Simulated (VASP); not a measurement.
# Ga3H (Fm-3m) in VASP: further runs, part 2 of 2

VASP 6.6.1. Earlier steps stand in the parts before.

**5. Single point, PBE**

This run uses another cell than the first one, of 15.35 Å³/atom.

INCAR reads:

```
SYSTEM = Ga3H
PREC = Accurate
ENCUT = 520
EDIFF = 1E-7
ISMEAR = 0
SIGMA = 0.1
LREAL = .False.
LASPH = .True.
NELM = 60
ALGO = Normal
ISIF = 2
LWAVE = .False.
LCHARG = .False.
GGA = PE
NBANDS = 28
```

KPOINTS reads:

```
Automatic mesh
0
Gamma
  12 12 12
  0 0 0
```

POSCAR reads:

```
Ga3H
1.0
    0.0000000000      3.1315463565      3.1315463565
    3.1315463565      0.0000000000      3.1315463565
    3.1315463565      3.1315463565      0.0000000000
Ga H
3 1
Direct
    0.0000000000      0.0000000000      0.0000000000
    0.2500000000      0.2500000000      0.2500000000
    0.7500000000      0.7500000000      0.7500000000
    0.5000000000      0.5000000000      0.5000000000
```

Potentials or basis: VASP PAW PBE potentials, release 64 (Ga_d, H).

The run is started by

```bash
cat potpaw_PBE.64/Ga_d/POTCAR potpaw_PBE.64/H/POTCAR > POTCAR
mpirun -np 1 vasp_std > vasp.out
```

OUTCAR:

```text
SYSTEM = Ga3H
   PREC = Accurate
   ENCUT = 520
   EDIFF = 1E-7
   ISMEAR = 0
   LREAL = .False.
   LASPH = .True.
   NELM = 60
   ISIF = 2
   GGA = PE

 ion  position               nearest neighbor table
   1  0.000  0.000  0.000-   2 2.71   3 2.71   3 2.71   3 2.71   3 2.71   2 2.71   2 2.71   2 2.71

   2  0.250  0.250  0.250-   1 2.71   1 2.71   1 2.71   1 2.71
   3  0.750  0.750  0.750-   1 2.71   1 2.71   1 2.71   1 2.71
   4  0.500  0.500  0.500-

  LATTYP: Found a face centered cubic cell.
 ALAT       =     6.2630927130

  Lattice vectors:

 A1 = (   0.0000000000,   3.1315463565,   3.1315463565)
 A2 = (   3.1315463565,   0.0000000000,   3.1315463565)
 A3 = (   3.1315463565,   3.1315463565,   0.0000000000)

Analysis of symmetry for initial positions (statically):
=====================================================================
 Subroutine PRICEL returns:
 Original cell was already a primitive cell.

 Routine SETGRP: Setting up the symmetry group for a
 face centered cubic supercell.

 Subroutine GETGRP returns: Found 48 space group operations
 (whereof 48 operations were pure point group operations)
 out of a pool of 48 trial point group operations.

The static configuration has the point symmetry O_h .

Analysis of symmetry for dynamics (positions and initial velocities):
=====================================================================
 Subroutine PRICEL returns:
 Original cell was already a primitive cell.

 Routine SETGRP: Setting up the symmetry group for a
 face centered cubic supercell.

 Subroutine GETGRP returns: Found 48 space group operations
 (whereof 48 operations were pure point group operations)
 out of a pool of 48 trial point group operations.

The dynamic configuration has the point symmetry O_h .

 Subroutine INISYM returns: Found 48 space group operations
 (whereof 48 operations are pure point group operations),
 and found     1 'primitive' translations

----------------------------------------------------------------------------------------

                                     Primitive cell

  volume of cell :      61.4195

  direct lattice vectors                    reciprocal lattice vectors
     0.000000000  3.131546356  3.131546356    -0.159665527  0.159665527  0.159665527
     3.131546356  0.000000000  3.131546356     0.159665527 -0.159665527  0.159665527
     3.131546356  3.131546356  0.000000000     0.159665527  0.159665527 -0.159665527

  length of vectors
     4.428675329  4.428675329  4.428675329     0.276548805  0.276548805  0.276548805

  position of ions in fractional coordinates (direct lattice)
     0.000000000  0.000000000  0.000000000
     0.250000000  0.250000000  0.250000000
     0.750000000  0.750000000  0.750000000
     0.500000000  0.500000000  0.500000000

  ion indices of the primitive-cell ions
   primitive index   ion index
                 1           1
                 2           2
                 3           3
                 4           4

----------------------------------------------------------------------------------------

 KPOINTS: Automatic mesh

Automatic generation of k-mesh.
 Grid dimensions read from file:
 generate k-points for:   12   12   12

 Generating k-lattice:

  Cartesian coordinates                     Fractional coordinates (reciprocal lattice)
    -0.013305461  0.013305461  0.013305461     0.083333333  0.000000000  0.000000000
     0.013305461 -0.013305461  0.013305461     0.000000000  0.083333333  0.000000000
     0.013305461  0.013305461 -0.013305461     0.000000000  0.000000000  0.083333333

  Length of vectors
     0.023045734  0.023045734  0.023045734

  Shift w.r.t. Gamma in fractional coordinates (k-lattice)
     0.000000000  0.000000000  0.000000000

 Subroutine IBZKPT returns following result:
 ===========================================

 Found     72 irreducible k-points:

 Following reciprocal coordinates:
            Coordinates               Weight
  0.000000  0.000000  0.000000      1.000000
  0.083333  0.000000  0.000000      8.000000
  0.166667  0.000000  0.000000      8.000000
  0.250000  0.000000  0.000000      8.000000
  0.333333  0.000000  0.000000      8.000000
  0.416667  0.000000  0.000000      8.000000
[... 16 lines left out ...]
  0.500000  0.166667  0.000000     24.000000
 -0.416667  0.166667  0.000000     24.000000
 [... further k-points ...]
   k-points           NKPTS =     72   k-points in BZ     NKDIM =     72   number of bands    NBANDS=     28
   number of dos      NEDOS =    301   number of ions     NIONS =      4
   total plane-waves  NPLWV =  46656
   dimension x,y,z NGX =    36 NGY =   36 NGZ =   36
   dimension x,y,z NGXF=    72 NGYF=   72 NGZF=   72
   ions per type =               3   1
   NGX,Y,Z   is equivalent  to a cutoff of  13.51, 13.51, 13.51 a.u.
   NGXF,Y,Z  is equivalent  to a cutoff of  27.03, 27.03, 27.03 a.u.
 SYSTEM =  Ga3H
   PREC   = accura    normal or accurate (medium, high low for compatibility)
   ISTART =      0    job   : 0-new  1-cont  2-samecut
   ICHARG =      2    charge: 1-file 2-atom 10-const
   ISPIN  =      1    spin polarized calculation?
   LNONCOLLINEAR =      F non collinear calculations
   LSORBIT =      F    spin-orbit coupling
   LASPH  =      T    aspherical Exc in radial PAW
   ENCUT  =  520.0 eV  38.22 Ry    6.18 a.u.   8.23  8.23  8.23*2*pi/ulx,y,z
   NELM   =     60;   NELMIN=  2; NELMDL= -5     # of ELM steps
   EDIFF  = 0.1E-06   stopping-criterion for ELM
   LREAL  =      F    real-space projection
   EDIFFG = 0.1E-05   stopping-criterion for IOM
   NSW    =      0    number of steps for IOM
   IBRION =     -1    ionic relax: 0-MD 1-quasi-New 2-CG
   NFREE  =      0    steps in history (QN), initial steepest desc. (CG)
   ISIF   =      2    stress and relaxation
   ISYM   =      2    0-nonsym 1-usesym 2-fastsym
   POTIM  = 0.5000    time-step for ionic-motion
   TEBEG  =    0.0;   TEEND  =   0.0 temperature during run
   PSTRESS=    0.0 pullay stress
   NELECT =      40.0000    total number of electrons
   NUPDOWN=      -1.0000    fix difference up-down
   EMIN   =  10.00;   EMAX   =-10.00  energy-range for DOS
   EFERMI =   0.00;   METHOD = LEGACY
   ISMEAR =     0;   SIGMA  =   0.10  broadening in eV -4-tet -1-fermi 0-gaus
   EFERMI_NEDOS =   21; number of points for ismear=-14 and -15
   IALGO  =     38    algorithm
   IMIX   =      4    mixing-type and parameters
     AMIX     =   0.40;   BMIX     =  1.00
     AMIX_MAG =   1.60;   BMIX_MAG =  1.00
  volume/ion in A,a.u.               =      15.35       103.62
  Fermi-wavevector in a.u.,A,eV,Ry     =   1.419034  2.681585 27.397455  2.013656
  Thomas-Fermi vector in A             =   2.540097
   LORBIT       =      0    0 simple, 1 ext, 2 COOP (PROOUT), +10 PAW based schemes
   GGA     = PE    functional components
   LHFCALC =     F    Hartree Fock is set to
   AEXX    =    0.0000 exact exchange contribution
   IVDW    =     0    specifies the selected vdW correction
   LEPSILON=     F    determine dielectric tensor
   LRPA    =     F    only Hartree local field effects (RPA)
 non-spin polarized calculation
 Gauss-broadening in eV      SIGMA  =   0.10
  energy-cutoff  :      520.00
  volume of cell :       61.42
 maximum number of plane-waves:      1676
 NGX is ok and might be reduce to    36

 number of electron      39.9999990 magnetization

 Free energy of the ion-electron system (eV)
  ---------------------------------------------------
  ext. energy  EPLUGINS =         0.00000000
  ---------------------------------------------------
  free energy    TOTEN  =       -10.65871285 eV

  energy without entropy =      -10.65001235  energy(sigma->0) =      -10.65436260

 E-fermi :   4.7647     XC(G=0): -10.8402

 val. band max:        4.7579667924   @ k =   0.5000   0.3333   0.0833
 cond. band min:       4.7661462124   @ k =  -0.4167   0.4167   0.1667
 fundamental gap:      0.0081794200
 Fermi energy:         4.7647173596

 k-point     1 :       0.0000    0.0000    0.0000
  band No.  band energies     occupation
      1     -10.2460      2.00000
      2     -10.2460      2.00000
      3     -10.1952      2.00000
      4     -10.1952      2.00000
      5     -10.1952      2.00000
      6     -10.0706      2.00000
[... 20 lines left out ...]
     27      10.1719      0.00000
[... 691 lines left out ...]
      6     -10.0313      2.00000
[... 20 lines left out ...]
     27      14.3973      0.00000
     28      15.5782      0.00000

 [... further k-points ...]

------------------------ aborting loop because EDIFF is reached ----------------------------------------

  FORCE on cell =-STRESS in cart. coord.  units (eV):
  Direction    XX          YY          ZZ          XY          YZ          ZX
  --------------------------------------------------------------------------------------
  -------------------------------------------------------------------------------------
  Total        0.0188274      0.0188274      0.0188274     -0.0000000     -0.0000000     -0.0000000
  in kB        0.4911290      0.4911290      0.4911290     -0.0000000     -0.0000000     -0.0000000
  external PRESSURE =       0.4911290 kB  Pullay stress =       0.0000000 kB

 VOLUME and BASIS-vectors are now :
 -----------------------------------------------------------------------------
  energy-cutoff  :      520.00
  volume of cell :       61.42
      direct lattice vectors                 reciprocal lattice vectors
     0.000000000  3.131546356  3.131546356    -0.159665527  0.159665527  0.159665527
     3.131546356  0.000000000  3.131546356     0.159665527 -0.159665527  0.159665527
     3.131546356  3.131546356  0.000000000     0.159665527  0.159665527 -0.159665527

 POSITION                                       TOTAL-FORCE (eV/Angst)
 -----------------------------------------------------------------------------------
      0.00000      0.00000      0.00000        -0.000000     -0.000000      0.000000
      1.56577      1.56577      1.56577        -0.000000     -0.000000     -0.000000
      4.69732      4.69732      4.69732         0.000000      0.000000      0.000000
      3.13155      3.13155      3.13155        -0.000000     -0.000000      0.000000
 -----------------------------------------------------------------------------------
    total drift:                                0.000000      0.000000      0.000000

  FREE ENERGIE OF THE ION-ELECTRON SYSTEM (eV)
  ---------------------------------------------------
  free  energy   TOTEN  =       -10.6587128476 eV

  energy  without entropy=      -10.6500123537  energy(sigma->0) =      -10.65436260
```

stdout:

```text
POSCAR found type information on POSCAR GaH
 POSCAR found :  2 types and       4 ions
 scaLAPACK will be used
 LDA part: xc-table for (Slater+PW92), standard interpolation
 POSCAR, INCAR and KPOINTS ok, starting setup
 FFT: planning ... GRIDC
 FFT: planning ... GRID_SOFT
 FFT: planning ... GRID
 WAVECAR not read
 entering main loop
```

It took 4.1 min on 1 thread of Intel Xeon 8259CL, shared host; peak memory 0.26 GiB.

Results:

```
Free energy            : -10.6587 eV
Pressure               : 0.0 GPa
Band gap on the k mesh : zero (bands 20 and 21 overlap by 3.40 eV)
```

**6. Summary**

```csv
task,cell,k mesh,cutoff (eV),gap on the mesh (eV),pressure (GPa)
single point,"a = 4.302 Å, angles 60.0°, 4 atoms",6 × 6 × 6,520,none,6.5
single point,"a = 4.439 Å, angles 60.0°, 4 atoms",6 × 6 × 6,520,none,0.2
relaxation of cell and atoms,"relaxed from a = 4.302 Å, angles 60.0°, 4 atoms",6 × 6 × 6,600,none,0.0
single point,"a = 4.429 Å, angles 60.0°, 4 atoms",12 × 12 × 12,520,none,0.0
```

Alike in all rows: level PBE; potentials or basis VASP PAW PBE potentials, release 64 (Ga_d, H); no spin polarisation; smearing gaussian 0.1 eV.

Caveats: the cell stands under pressure (at least some runs).

Total energies depend on the potentials used, so only differences within one code and one set of settings carry meaning.

The gap in the log of VASP goes by the Fermi energy; the results here count the filled bands.